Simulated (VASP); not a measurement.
# Te2Mo in VASP: single point with PBEsol

Aim: the single point of Te2Mo with PBEsol.

Everything below comes from runs of VASP 6.6.1. Logs are shortened: lines on timing, memory, paths and dates and some standing lists are left out, and cuts for length are marked.

### 1 The cell of the first run

The cell holds a slab with vacuum, 6 atoms: a = 3.492 Å, b = 3.492 Å, c = 24.101 Å, α = 90.00°, β = 90.00°, γ = 120.00°.

### 2 Single point, PBEsol

Contents of INCAR:

```
SYSTEM = Te2Mo
PREC = Accurate ; ENCUT = 520
EDIFF = 1E-6 ; ISMEAR = 0
SIGMA = 0.02 ; LREAL = .False.
LASPH = .True. ; NELM = 100
ALGO = Normal ; ISIF = 2
LWAVE = .False. ; LCHARG = .False.
GGA = PS ; NBANDS = 35
```

Contents of KPOINTS:

```
regular mesh
0
Gamma
  12 12 2
  0 0 0
```

Contents of POSCAR:

```
Te2Mo
1.0
    3.4924253792      0.0000000000      0.0000000000
   -1.7462126896      3.0245290992      0.0000000000
    0.0000000000      0.0000000000     24.1010397483
Mo Te
2 4
Direct
    0.6666666667      0.3333333333      0.1448617102
    0.3333333333      0.6666666667      0.8551382898
    0.3333333333      0.6666666667      0.2196279622
    0.6666666667      0.3333333333      0.9301104413
    0.3333333333      0.6666666667      0.0698895587
    0.6666666667      0.3333333333      0.7803720378
```

Potentials or basis: VASP PAW PBE potentials, release 64 (Mo_sv, Te).

Launch:

```
> cat potpaw_PBE.64/Mo_sv/POTCAR potpaw_PBE.64/Te/POTCAR > POTCAR
> mpirun -np 1 vasp_std > vasp.out
```

OUTCAR:

```text
SYSTEM = Te2Mo
   PREC = Accurate
   ENCUT = 520
   EDIFF = 1E-6
   ISMEAR = 0
   LREAL = .False.
   LASPH = .True.
   NELM = 100
   ISIF = 2
   GGA = PS

 ion  position               nearest neighbor table
   1  0.667  0.333  0.145-   3 2.70   3 2.70   3 2.70   5 2.71   5 2.71   5 2.71
   2  0.333  0.667  0.855-   6 2.70   6 2.70   6 2.70   4 2.71   4 2.71   4 2.71
   3  0.333  0.667  0.220-   1 2.70   1 2.70   1 2.70   5 3.61
   4  0.667  0.333  0.930-   2 2.71   2 2.71   2 2.71   6 3.61
   5  0.333  0.667  0.070-   1 2.71   1 2.71   1 2.71   3 3.61
   6  0.667  0.333  0.780-   2 2.70   2 2.70   2 2.70   4 3.61

  LATTYP: Found a hexagonal cell.
 ALAT       =     3.4924253792
 C/A-ratio  =     6.9009462283

  Lattice vectors:

 A1 = (   3.4924253792,   0.0000000000,   0.0000000000)
 A2 = (  -1.7462126896,   3.0245290992,   0.0000000000)
 A3 = (   0.0000000000,   0.0000000000,  24.1010397483)

Analysis of symmetry for initial positions (statically):
=====================================================================
 Subroutine PRICEL returns:
 Original cell was already a primitive cell.

 Routine SETGRP: Setting up the symmetry group for a
 hexagonal supercell.

 Subroutine GETGRP returns: Found 12 space group operations
 (whereof 12 operations were pure point group operations)
 out of a pool of 24 trial point group operations.

The static configuration has the point symmetry D_3d.

Analysis of symmetry for dynamics (positions and initial velocities):
=====================================================================
 Subroutine PRICEL returns:
 Original cell was already a primitive cell.

 Routine SETGRP: Setting up the symmetry group for a
 hexagonal supercell.

 Subroutine GETGRP returns: Found 12 space group operations
 (whereof 12 operations were pure point group operations)
 out of a pool of 24 trial point group operations.

The dynamic configuration has the point symmetry D_3d.

 Subroutine INISYM returns: Found 12 space group operations
 (whereof 12 operations are pure point group operations),
 and found     1 'primitive' translations

----------------------------------------------------------------------------------------

                                     Primitive cell

  volume of cell :     254.5779
[... 91 lines left out ...]
   ISPIN  =      1    spin polarized calculation?
   LNONCOLLINEAR =      F non collinear calculations
   LSORBIT =      F    spin-orbit coupling
   LASPH  =      T    aspherical Exc in radial PAW
   ENCUT  =  520.0 eV  38.22 Ry    6.18 a.u.   6.49  6.49 44.81*2*pi/ulx,y,z
   NELM   =    100;   NELMIN=  2; NELMDL= -5     # of ELM steps
   EDIFF  = 0.1E-05   stopping-criterion for ELM
   LREAL  =      F    real-space projection
   EDIFFG = 0.1E-04   stopping-criterion for IOM
   NSW    =      0    number of steps for IOM
   IBRION =     -1    ionic relax: 0-MD 1-quasi-New 2-CG
   NFREE  =      0    steps in history (QN), initial steepest desc. (CG)
   ISIF   =      2    stress and relaxation
   ISYM   =      2    0-nonsym 1-usesym 2-fastsym
   POTIM  = 0.5000    time-step for ionic-motion
   TEBEG  =    0.0;   TEEND  =   0.0 temperature during run
   PSTRESS=    0.0 pullay stress
   NELECT =      52.0000    total number of electrons
   NUPDOWN=      -1.0000    fix difference up-down
   EMIN   =  10.00;   EMAX   =-10.00  energy-range for DOS
   EFERMI =   0.00;   METHOD = LEGACY
   ISMEAR =     0;   SIGMA  =   0.02  broadening in eV -4-tet -1-fermi 0-gaus
   EFERMI_NEDOS =   21; number of points for ismear=-14 and -15
   IALGO  =     38    algorithm
   IMIX   =      4    mixing-type and parameters
     AMIX     =   0.40;   BMIX     =  1.00
     AMIX_MAG =   1.60;   BMIX_MAG =  1.00
  volume/ion in A,a.u.               =      42.43       286.33
  Fermi-wavevector in a.u.,A,eV,Ry     =   0.964130  1.821942 12.647257  0.929547
  Thomas-Fermi vector in A             =   2.093735
   LORBIT       =      0    0 simple, 1 ext, 2 COOP (PROOUT), +10 PAW based schemes
   GGA     = PS    functional components
   LHFCALC =     F    Hartree Fock is set to
   AEXX    =    0.0000 exact exchange contribution
   IVDW    =     0    specifies the selected vdW correction
   LEPSILON=     F    determine dielectric tensor
   LRPA    =     F    only Hartree local field effects (RPA)
 non-spin polarized calculation
 Gauss-broadening in eV      SIGMA  =   0.02
  energy-cutoff  :      520.00
  volume of cell :      254.58
 maximum number of plane-waves:      6941
 NGX is ok and might be reduce to    28
   NGX = 13   NGY = 13   NGZ = 89

 number of electron      52.0000004 magnetization

 Free energy of the ion-electron system (eV)
  ---------------------------------------------------
  ext. energy  EPLUGINS =         0.00000000
  ---------------------------------------------------
  free energy    TOTEN  =       -39.31348000 eV

  energy without entropy =      -39.31348000  energy(sigma->0) =      -39.31348000

 E-fermi :   2.7362     XC(G=0):  -6.6056

 val. band max:        2.6495916080   @ k =   0.0000   0.0000   0.0000
 cond. band min:       3.6651047627   @ k =   0.2500   0.1667   0.0000
 fundamental gap:      1.0155131547
 Fermi energy:         2.7361560292

 k-point     1 :       0.0000    0.0000    0.0000
  band No.  band energies     occupation
      1     -57.9469      2.00000
      2     -57.9469      2.00000
      3     -32.1603      2.00000
      4     -32.1603      2.00000
      5     -32.0079      2.00000
      6     -32.0079      2.00000
[... 901 lines left out ...]
     34       6.4906      0.00000
     35       7.9661      0.00000

 [... further k-points ...]
[... 5 lines left out ...]
  --------------------------------------------------------------------------------------
  -------------------------------------------------------------------------------------
  Total        0.0951053      0.0951053      0.2014946      0.0000000     -0.0000000      0.0000000
  in kB        0.5985418      0.5985418      1.2680994      0.0000000     -0.0000000      0.0000000
  external PRESSURE =       0.8217277 kB  Pullay stress =       0.0000000 kB

 VOLUME and BASIS-vectors are now :
 -----------------------------------------------------------------------------
  energy-cutoff  :      520.00
  volume of cell :      254.58
      direct lattice vectors                 reciprocal lattice vectors
     3.492425379  0.000000000  0.000000000     0.286333963  0.165314991  0.000000000
    -1.746212690  3.024529099  0.000000000     0.000000000  0.330629981  0.000000000
     0.000000000  0.000000000 24.101039748     0.000000000  0.000000000  0.041491986

 POSITION                                       TOTAL-FORCE (eV/Angst)
 -----------------------------------------------------------------------------------
      1.74621      1.00818      3.49132         0.000000     -0.000000      0.000510
     -0.00000      2.01635     20.60972        -0.000000      0.000000     -0.000510
     -0.00000      2.01635      5.29326        -0.000000      0.000000      0.029513
      1.74621      1.00818     22.41663        -0.000000      0.000000      0.027669
     -0.00000      2.01635      1.68441        -0.000000     -0.000000     -0.027669
      1.74621      1.00818     18.80778        -0.000000     -0.000000     -0.029513
 -----------------------------------------------------------------------------------
    total drift:                                0.000000      0.000000     -0.000000

  FREE ENERGIE OF THE ION-ELECTRON SYSTEM (eV)
  ---------------------------------------------------
  free  energy   TOTEN  =       -39.3134800035 eV

  energy  without entropy=      -39.3134800035  energy(sigma->0) =      -39.31348000
```

OSZICAR:

```text
N       E                     dE             d eps       ncg     rms          rms(c)
DAV:   1     0.381014642718E+03    0.38101E+03   -0.26049E+04  3260   0.124E+03
DAV:   2    -0.163249544375E+02   -0.39734E+03   -0.38509E+03  3341   0.287E+02
DAV:   3    -0.399899169094E+02   -0.23665E+02   -0.23252E+02  3309   0.609E+01
[... 16 lines left out ...]
DAV:  20    -0.393134593106E+02   -0.27286E-04   -0.92802E-07  2230   0.386E-03    0.161E-02
DAV:  21    -0.393134742762E+02   -0.14966E-04   -0.42678E-07  2022   0.255E-03    0.867E-03
DAV:  22    -0.393134783045E+02   -0.40283E-05   -0.11783E-07  1873   0.982E-04    0.445E-03
DAV:  23    -0.393134796388E+02   -0.13343E-05   -0.77119E-08  1638   0.971E-04    0.138E-03
DAV:  24    -0.393134800035E+02   -0.36467E-06   -0.44538E-08  1679   0.871E-04
   1 F= -.39313480E+02 E0= -.39313480E+02  d E =-.574052E-12
```

It took 23 min on 1 thread of Intel Xeon 8259CL, shared host; peak memory 0.56 GiB.

What came out:

```
Free energy            : -39.3135 eV
Largest force          : 0.030 eV/Å
Band gap on the k mesh : 1.02 eV (least direct gap 1.15 eV)
```

Forces in eV/Å, atoms in the order of the input:
```
Mo   0.000  0.000  0.001
Mo   0.000  0.000 -0.001
Te   0.000  0.000  0.030
Te   0.000  0.000  0.028
Te   0.000  0.000 -0.028
Te   0.000  0.000 -0.030
```

Caveat: there is no dipole correction, which matters where the two faces differ; the PAW data sets were made with another functional, which shifts forces and pressure a little; spin-orbit coupling is left out, which moves the levels of the heavy elements.
